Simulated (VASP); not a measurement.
# InGaSeS4 (P222) in VASP: further runs, part 2 of 2

VASP 6.6.1. Earlier steps stand in the parts before.

## 3. Single point, PBE

This run uses another cell than the first one, of 25.09 Å³/atom.

INCAR reads:

```
SYSTEM = InGaSeS4
  PREC = Accurate
  ENCUT = 500
  EDIFF = 1E-6
  ISMEAR = 0
  SIGMA = 0.1
  LREAL = .False.
  LASPH = .True.
  NELM = 120
  ALGO = Normal
  ISIF = 2
  LWAVE = .False.
  LCHARG = .False.
  GGA = PE
  NBANDS = 37
  GGA_COMPAT = .False.
```

KPOINTS reads:

```
Automatic mesh
0
Gamma
  6 6 6
  0 0 0
```

POSCAR reads:

```
InGaSeS4
1.0
    6.0467626433      0.0000000000      0.0000000000
    0.0000000000      4.6247801733      0.0000000000
    0.0000000000      0.0000000000      6.2803883047
In Ga Se S
1 1 1 4
Direct
    0.0000000000      0.0000000000      0.0000000000
    0.5000000000      0.5000000000      0.0000000000
    0.0000000000      0.5000000000      0.5000000000
    0.7261415824      0.2563982741      0.2378513716
    0.2738584176      0.7436017259      0.2378513716
    0.2738584176      0.2563982741      0.7621486284
    0.7261415824      0.7436017259      0.7621486284
```

Potentials or basis: VASP PAW PBE potentials, release 64 (In_d, Ga_d, Se, S).

Run with:

```sh
$ cat potpaw_PBE.64/In_d/POTCAR potpaw_PBE.64/Ga_d/POTCAR potpaw_PBE.64/Se/POTCAR potpaw_PBE.64/S/POTCAR > POTCAR
$ mpirun -np 1 vasp_std > vasp.out
```

OUTCAR:

```text
SYSTEM = InGaSeS4
   PREC = Accurate
   ENCUT = 500
   EDIFF = 1E-6
   ISMEAR = 0
   LREAL = .False.
   LASPH = .True.
   NELM = 120
   ISIF = 2
   GGA = PE

 ion  position               nearest neighbor table
   1  0.000  0.000  0.000-   4 2.53   5 2.53   6 2.53   7 2.53
   2  0.500  0.500  0.000-   4 2.32   5 2.32   6 2.32   7 2.32
   3  0.000  0.500  0.500-   4 2.59   5 2.59   6 2.59   7 2.59
   4  0.726  0.256  0.238-   2 2.32   1 2.53   3 2.59
   5  0.274  0.744  0.238-   2 2.32   1 2.53   3 2.59
   6  0.274  0.256  0.762-   2 2.32   1 2.53   3 2.59
   7  0.726  0.744  0.762-   2 2.32   1 2.53   3 2.59

  LATTYP: Found a simple orthorhombic cell.
 ALAT       =     4.6247801733
 B/A-ratio  =     1.3074702833
 C/A-ratio  =     1.3579863408

  Lattice vectors:

 A1 = (   0.0000000000,  -4.6247801733,   0.0000000000)
 A2 = (   6.0467626433,   0.0000000000,   0.0000000000)
 A3 = (   0.0000000000,   0.0000000000,   6.2803883047)

Analysis of symmetry for initial positions (statically):
=====================================================================
 Subroutine PRICEL returns:
 Original cell was already a primitive cell.

 Routine SETGRP: Setting up the symmetry group for a
 simple orthorhombic supercell.

 Subroutine GETGRP returns: Found  4 space group operations
 (whereof  4 operations were pure point group operations)
 out of a pool of  8 trial point group operations.

The static configuration has the point symmetry D_2 .

Analysis of symmetry for dynamics (positions and initial velocities):
=====================================================================
 Subroutine PRICEL returns:
 Original cell was already a primitive cell.

 Routine SETGRP: Setting up the symmetry group for a
 simple orthorhombic supercell.

 Subroutine GETGRP returns: Found  4 space group operations
 (whereof  4 operations were pure point group operations)
[... 135 lines left out ...]
  Thomas-Fermi vector in A             =   2.255049
   LORBIT       =      0    0 simple, 1 ext, 2 COOP (PROOUT), +10 PAW based schemes
   GGA     = PE    functional components
   LHFCALC =     F    Hartree Fock is set to
   AEXX    =    0.0000 exact exchange contribution
   IVDW    =     0    specifies the selected vdW correction
   LEPSILON=     F    determine dielectric tensor
   LRPA    =     F    only Hartree local field effects (RPA)
 non-spin polarized calculation
 Gauss-broadening in eV      SIGMA  =   0.10
  energy-cutoff  :      500.00
  volume of cell :      175.63
 maximum number of plane-waves:      4510
 NGX is ok and might be reduce to    48

 number of electron      55.9999998 magnetization

 Free energy of the ion-electron system (eV)
  ---------------------------------------------------
  ext. energy  EPLUGINS =         0.00000000
  ---------------------------------------------------
  free energy    TOTEN  =       -26.77156253 eV

  energy without entropy =      -26.76685087  energy(sigma->0) =      -26.76920670

 E-fermi :   3.6196     XC(G=0):  -8.9026

 val. band max:        3.6186168741   @ k =   0.5000   0.1667   0.0000
 cond. band min:       3.6460264824   @ k =   0.0000   0.3333   0.5000
 fundamental gap:      0.0274096084
 Fermi energy:         3.6195694565

 k-point     1 :       0.0000    0.0000    0.0000
  band No.  band energies     occupation
      1     -11.5623      2.00000
      2     -11.5054      2.00000
      3     -11.4574      2.00000
      4     -11.3205      2.00000
      5     -11.2935      2.00000
      6     -11.2761      2.00000
[... 949 lines left out ...]
     36       8.5932      0.00000
     37       9.0344      0.00000

 [... further k-points ...]

------------------------ aborting loop because EDIFF is reached ----------------------------------------

  FORCE on cell =-STRESS in cart. coord.  units (eV):
  Direction    XX          YY          ZZ          XY          YZ          ZX
  --------------------------------------------------------------------------------------
  -------------------------------------------------------------------------------------
  Total       -0.0479121     -0.0864611     -0.0597185      0.0000000      0.0000000      0.0000000
  in kB       -0.4370742     -0.7887346     -0.5447777      0.0000000      0.0000000      0.0000000
  external PRESSURE =      -0.5901955 kB  Pullay stress =       0.0000000 kB

 VOLUME and BASIS-vectors are now :
 -----------------------------------------------------------------------------
  energy-cutoff  :      500.00
  volume of cell :      175.63
      direct lattice vectors                 reciprocal lattice vectors
     6.046762643  0.000000000  0.000000000     0.165377750  0.000000000  0.000000000
     0.000000000  4.624780173  0.000000000     0.000000000  0.216226493  0.000000000
     0.000000000  0.000000000  6.280388305     0.000000000  0.000000000  0.159225824

 POSITION                                       TOTAL-FORCE (eV/Angst)
 -----------------------------------------------------------------------------------
      0.00000      0.00000      0.00000        -0.000000      0.000000      0.000000
      3.02338      2.31239      0.00000        -0.000000      0.000000      0.000000
      0.00000      2.31239      3.14019        -0.000000      0.000000      0.000000
      4.39081      1.18579      1.49380         0.001363     -0.003225     -0.002698
      1.65596      3.43899      1.49380        -0.001363      0.003225     -0.002698
      1.65596      1.18579      4.78659        -0.001363     -0.003225      0.002698
      4.39081      3.43899      4.78659         0.001363      0.003225      0.002698
 -----------------------------------------------------------------------------------
    total drift:                                0.000000     -0.000000     -0.000000

  FREE ENERGIE OF THE ION-ELECTRON SYSTEM (eV)
  ---------------------------------------------------
  free  energy   TOTEN  =       -26.7715625251 eV

  energy  without entropy=      -26.7668508704  energy(sigma->0) =      -26.76920670
```

stdout:

```text
POSCAR found type information on POSCAR InGaSeS
 POSCAR found :  4 types and       7 ions
 scaLAPACK will be used
 LDA part: xc-table for (Slater+PW92), standard interpolation
 POSCAR, INCAR and KPOINTS ok, starting setup
 FFT: planning ... GRIDC
 FFT: planning ... GRID_SOFT
 FFT: planning ... GRID
 WAVECAR not read
 entering main loop
```

Run time: 7.1 min. Hardware: 1 thread of Oxide Virtual Turin-like, shared host; peak memory 0.5 GiB.

Results:

| Property | Result |
| --- | --- |
| Free energy | -26.7716 eV |
| Pressure | -0.1 GPa |
| Largest force | 0.004 eV/Å |
| Band gap on the k mesh | zero (bands 28 and 29 overlap by 0.07 eV) |

Forces in eV/Å, atoms in the order of the input:
```
In   0.000  0.000  0.000
Ga   0.000  0.000  0.000
Se   0.000  0.000  0.000
S    0.001 -0.003 -0.003
S   -0.001  0.003 -0.003
S   -0.001 -0.003  0.003
S    0.001  0.003  0.003
```

Caveat: spin-orbit coupling is left out, which moves the levels of the heavy elements.

## 4. Single point, PBE

This run uses another cell than the first one, of 25.09 Å³/atom.

INCAR reads:

```
ALGO     = Normal         # electronic algorithm
EDIFF    = 1E-6           # SCF threshold, eV
ENCUT    = 500            # plane-wave cutoff, eV
GGA      = PE             # functional
GGA_COMPAT= F            
ISIF     = 2              # what is computed and relaxed
ISMEAR   = 0              # smearing method
LASPH    = T              # aspherical terms in the spheres
LCHARG   = F              # write CHGCAR
LREAL    = F              # projectors in reciprocal space
LWAVE    = F              # write WAVECAR
NBANDS   = 37             # bands
NELM     = 120            # most SCF steps
PREC     = Accurate       # precision mode
SIGMA    = 0.1            # smearing width, eV
```

KPOINTS reads:

```
k-points
0
Gamma
  6 8 6
```

POSCAR is that of step 3.

Potentials or basis: VASP PAW PBE potentials, release 64 (In_d, Ga_d, Se, S).

Run with:

```sh
$ cat potpaw_PBE.64/In_d/POTCAR potpaw_PBE.64/Ga_d/POTCAR potpaw_PBE.64/Se/POTCAR potpaw_PBE.64/S/POTCAR > POTCAR
$ mpirun -np 1 vasp_std > vasp.out
```

OUTCAR:

```text
EDIFF = 1E-6
   ENCUT = 500
   GGA = PE
   ISIF = 2
   ISMEAR = 0
   LASPH = T
   LREAL = F
   NELM = 120
   PREC = Accurate

 ion  position               nearest neighbor table
   1  0.000  0.000  0.000-   4 2.53   5 2.53   6 2.53   7 2.53
   2  0.500  0.500  0.000-   4 2.32   5 2.32   6 2.32   7 2.32
   3  0.000  0.500  0.500-   4 2.59   5 2.59   6 2.59   7 2.59
   4  0.726  0.256  0.238-   2 2.32   1 2.53   3 2.59
   5  0.274  0.744  0.238-   2 2.32   1 2.53   3 2.59
   6  0.274  0.256  0.762-   2 2.32   1 2.53   3 2.59
   7  0.726  0.744  0.762-   2 2.32   1 2.53   3 2.59

[... 1171 lines left out ...]
  Total       -0.0424541     -0.0897218     -0.0645395      0.0000000      0.0000000      0.0000000
  in kB       -0.3872843     -0.8184803     -0.5887568      0.0000000      0.0000000      0.0000000
  external PRESSURE =      -0.5981738 kB  Pullay stress =       0.0000000 kB

 VOLUME and BASIS-vectors are now :
 -----------------------------------------------------------------------------
  energy-cutoff  :      500.00
  volume of cell :      175.63
      direct lattice vectors                 reciprocal lattice vectors
     6.046762643  0.000000000  0.000000000     0.165377750  0.000000000  0.000000000
     0.000000000  4.624780173  0.000000000     0.000000000  0.216226493  0.000000000
     0.000000000  0.000000000  6.280388305     0.000000000  0.000000000  0.159225824

 POSITION                                       TOTAL-FORCE (eV/Angst)
 -----------------------------------------------------------------------------------
      0.00000      0.00000      0.00000         0.000000      0.000000      0.000000
      3.02338      2.31239      0.00000         0.000000      0.000000      0.000000
      0.00000      2.31239      3.14019         0.000000      0.000000      0.000000
      4.39081      1.18579      1.49380         0.000809     -0.002823     -0.002722
      1.65596      3.43899      1.49380        -0.000809      0.002823     -0.002722
      1.65596      1.18579      4.78659        -0.000809     -0.002823      0.002722
      4.39081      3.43899      4.78659         0.000809      0.002823      0.002722
 -----------------------------------------------------------------------------------
    total drift:                                0.000000     -0.000000     -0.000000

  FREE ENERGIE OF THE ION-ELECTRON SYSTEM (eV)
  ---------------------------------------------------
  free  energy   TOTEN  =       -26.7715529528 eV

  energy  without entropy=      -26.7668489231  energy(sigma->0) =      -26.76920094
```

stdout:

```text
POSCAR found type information on POSCAR InGaSeS
 POSCAR found :  4 types and       7 ions
 scaLAPACK will be used
 LDA part: xc-table for (Slater+PW92), standard interpolation
 POSCAR, INCAR and KPOINTS ok, starting setup
 FFT: planning ... GRIDC
 FFT: planning ... GRID_SOFT
 FFT: planning ... GRID
 WAVECAR not read
 entering main loop
```

Run time: 6.3 min. Hardware: 1 thread of Oxide Virtual Turin-like, shared host; peak memory 0.57 GiB.

Results:

```yaml
Free_energy: -26.7716 eV
Pressure: -0.1 GPa
Largest_force: 0.004 eV/Å
Band_gap_on_the_k_mesh: zero (bands 28 and 29 overlap by 0.08 eV)
```

Forces on the atoms (eV/Å):
```
In   0.000  0.000  0.000
Ga   0.000  0.000  0.000
Se   0.000  0.000  0.000
S    0.001 -0.003 -0.003
S   -0.001  0.003 -0.003
S   -0.001 -0.003  0.003
S    0.001  0.003  0.003
```

Caveat: spin-orbit coupling is left out, which moves the levels of the heavy elements.

## 5. Summary

| cell | k mesh | smearing | gap on the mesh (eV) | pressure (GPa) |
| --- | --- | --- | --- | --- |
| a = 5.591, b = 5.226, c = 6.371 Å, 7 atoms, atomic positions A | 2 × 2 × 2 | gaussian 0.15 eV | none | -0.2 |
| a = 6.047, b = 4.625, c = 6.280 Å, 7 atoms, atomic positions B | 6 × 6 × 6 | gaussian 0.1 eV | none | -0.1 |
| a = 6.047, b = 4.625, c = 6.280 Å, 7 atoms, atomic positions B | 6 × 8 × 6 | gaussian 0.1 eV | none | -0.1 |

Alike in all rows: task single point; level PBE; potentials or basis VASP PAW PBE potentials, release 64 (In_d, Ga_d, Se, S); no spin polarisation; cutoff (eV) 500.

Caveats: some runs use coarse meshes; spin-orbit coupling is left out, which moves the levels of the heavy elements.

Total energies depend on the potentials used, so only differences within one code and one set of settings carry meaning.

The gap in the log of VASP goes by the Fermi energy; the results here count the filled bands.